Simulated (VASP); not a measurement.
Input of a VASP 6.6.1 run:

Contents of INCAR:

```
SYSTEM = CmAs
PREC = Accurate
ENCUT = 520
EDIFF = 1E-6
ISMEAR = 0
SIGMA = 0.05
LREAL = .FALSE.
LASPH = .TRUE.
NELM = 150
ALGO = Fast
ISIF = 2
LWAVE = .FALSE.
LCHARG = .FALSE.
ISPIN = 2
MAGMOM = 1 0
LORBIT = 11
NUPDOWN = 1.0
LMAXMIX = 6
GGA = PE
NBANDS = 22
```

File KPOINTS:

```
regular mesh
0
G
  6 6 6
  0 0 0
```

Contents of POSCAR:

```
CmAs
1.0
    0.0000000000      2.9505000000      2.9505000000
    2.9505000000      0.0000000000      2.9505000000
    2.9505000000      2.9505000000      0.0000000000
Cm As
1 1
Direct
    0.5000000000      0.5000000000      0.5000000000
    0.0000000000      0.0000000000      0.0000000000
```

Potentials or basis: VASP PAW PBE potentials, release 64 (Cm, As).

Launch:

```sh
$ cat potpaw_PBE.64/Cm/POTCAR potpaw_PBE.64/As/POTCAR > POTCAR
$ mpirun -np 1 vasp_std > vasp.out
```

(1) What does it give for the pressure?

## Answers

(1) -1.5 GPa.

Caveat: the magnetic or orbital state may not be the lowest; the total moment is fixed, so each spin has its own Fermi level and the state may be an excited one.

The PBE single point behind this (2 atoms in its input) took 60 s of wall time on one MPI rank of Intel Xeon Platinum 8559C (Emerald Rapids). The host was shared with other jobs.
